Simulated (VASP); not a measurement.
Here is a VASP 6.6.1 calculation.

File INCAR:

```
  PREC = Accurate
  ENCUT = 520
  EDIFF = 1E-6
  ISMEAR = 0
  SIGMA = 0.15
  LREAL = False
  LASPH = True
  NELM = 60
  ALGO = Normal
  ISIF = 2
  LWAVE = False
  LCHARG = True
  GGA = PE
  IVDW = 12
  LELF = True
  LVHAR = True
  NBANDS = 84
```

File KPOINTS:

```
Automatic mesh
0
Gamma
  3 2 4
```

File POSCAR:

```
Ti12H
1.0
    5.9000000000      0.0000000000      0.0000000000
   -4.4250000000      7.6643250000      0.0000000000
    0.0000000000      0.0000000000      4.6846000000
Ti H
12 1
Direct
    0.0014798283      0.0025593315     -0.0007129102
    0.1649635014      0.2217725738      0.5024544317
   -0.0022371148      0.3318224575     -0.0024080083
    0.1628572476      0.5509535469      0.4978292947
   -0.0073610807      0.6642103142     -0.0023486453
    0.1618215295      0.8915873097      0.4997314821
    0.5025022442      0.0041781636      0.0013764944
    0.6681186949      0.2238516419      0.5011135528
    0.5005929409      0.3337989989     -0.0040121998
    0.6641059438      0.5531662653      0.4992030833
    0.5037646170      0.6641420222     -0.0011448691
    0.6747367862      0.8918642137      0.5019017337
    0.3312803116      0.7779375010      0.2482837200
```

Potentials or basis: VASP PAW PBE potentials, release 64 (Ti_sv, H).

The run is started by

```bash
$ cat potpaw_PBE.64/Ti_sv/POTCAR potpaw_PBE.64/H/POTCAR > POTCAR
$ mpirun -np 1 vasp_std > vasp.out
```

(1) What does it give for the largest force?

(2) Estimate the pressure.

(3) What does it give for the dispersion energy per atom?

## Answers

(1) 0.045 eV/Å.

(2) -6.7 GPa.

(3) -0.560 eV.

Caveat: the k points lie up to 0.41 Å⁻¹ apart, too coarse for converged energies and pressures of a metal.

The PBE+D3(BJ) single point behind this (13 atoms in its input) needed 6.7 min of wall time on one MPI rank of Intel Xeon Platinum 8259CL (Skylake/Cascade Lake). The host was shared with other jobs.
